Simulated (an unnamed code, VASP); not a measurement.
## Two plane-wave programs on Hf3TiO8

```
Ti Hf O
1.0
     3.57005    3.57005    0.00000
    -3.57005    3.57005    0.00000
     0.00000    0.00000    5.05028
Ti Hf O
1 3 8
Direct
  0.00000 0.50000 0.50000
  0.50000 0.00000 0.50000
  0.00000 0.00000 0.00000
  0.50000 0.50000 0.00000
  0.21273 0.28727 0.71175
  0.78727 0.71273 0.71175
  0.29260 0.79260 0.79320
  0.70740 0.20740 0.79320
  0.21273 0.71273 0.28825
  0.78727 0.28727 0.28825
  0.29260 0.20740 0.20680
  0.70740 0.79260 0.20680
```

Alike in both runs: functional r2SCAN; k mesh 4 × 4 × 4; occupations gaussian, width 0.1 eV; no spin polarisation.

The unnamed code relaxed the structure, and its values are those at the end. VASP's run is a single point on that final structure, the one shown.

```csv
,VASP,unnamed code
version,VASP 6.6.1,unnamed code
potentials or method,"VASP PAW PBE potentials, release 64 (Ti_sv, Hf_pv, O)","scalar-relativistic, plane waves, PAW"
plane-wave cutoff (eV),660,500
valence electrons in the cell,90,138
```

```csv
,VASP,unnamed code,unnamed code less VASP
gap on the k mesh at the Fermi level (eV),3.91,3.91,-0.002
least direct gap on the mesh (eV),3.98,3.98,-0.001
pressure (GPa),-3.0,-0.1,+2.89
rms of the force components (eV/Å),0.085,0.004,-0.0813
```

VASP's potentials were made for PBE, not for r2SCAN. The functional is the same, so the differences come from potentials, cutoffs and numerics. VASP's potentials hold 90 valence electrons a cell and the unnamed code's 138, so a difference there can come from the potentials and not from the codes.

Spin-orbit coupling is off throughout.

Run times:

- unnamed code: 30 s of wall time on 8 threads of an Intel Xeon 6975P-C (Granite Rapids), started by `dft run input.yaml --threads 8 --pin off --max-ram 20480MiB --backend cpu --events-out ev --progress --plain --runs-dir out`.

Each time is that of a single run on a shared host, so it is rough. The unnamed code's time covers its whole relaxation, of 8 steps. The unnamed code was a development build.
